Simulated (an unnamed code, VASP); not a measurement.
**BaGaSiCl in VASP and in the unnamed code**

```
Ba Ga Si Cl
1.0
     4.78117    0.00000    0.00000
     0.00000    4.78117    0.00000
     0.00000    0.00000    5.72366
Ba Ga Si Cl
1 1 1 1
Direct
  0.00000 0.00000 0.00000
  0.50000 0.50000 0.50000
  0.50000 0.50000 0.00000
  0.00000 0.00000 0.50000
```

Change from the starting cell: species swapped into the CsKICl type (P4/mmm, No. 123).

Alike in both runs: functional PBE; k mesh 3 × 3 × 2; occupations gaussian, width 0.15 eV; no spin polarisation.

The unnamed code relaxed the structure, and its values are those at the end. VASP's run is a single point on that final structure, the one shown.

```csv
,VASP,unnamed code
version,VASP 6.6.1,unnamed code
potentials or method,"VASP PAW PBE potentials, release 64 (Ba_sv, Ga_d, Si, Cl)","scalar-relativistic, plane waves, PAW"
plane-wave cutoff (eV),500,420
valence electrons in the cell,34,34
```

```tsv
	VASP	unnamed code	unnamed code less VASP
gap on the k mesh at the Fermi level (eV)	none	none	-
pressure (GPa)	0.3	-0.1	-0.34
```

A gap of «none» marks a metal or a gap that the smearing closes.

The k mesh is coarse, so the values compare programs but aren't converged. Spin-orbit coupling is off throughout.

Run times:

|  | VASP | unnamed code |
| --- | --- | --- |
| wall time | not given | 22 s |
| run on | 1 core | 1 thread |
| processor | AMD EPYC 7R13 | Arm Neoverse N1 |
| launch command | `mpirun -np 1 vasp_std > vasp.out` | `dft run input.yaml --threads 1 --pin off --max-ram 2560MiB --backend cpu --events-out ev --progress --plain --runs-dir out` |

Each run was timed once on a host shared with other jobs, which can slow it. The unnamed code's time covers its whole relaxation, of 6 steps. The unnamed code was a development build. These times show the scale of the cost.
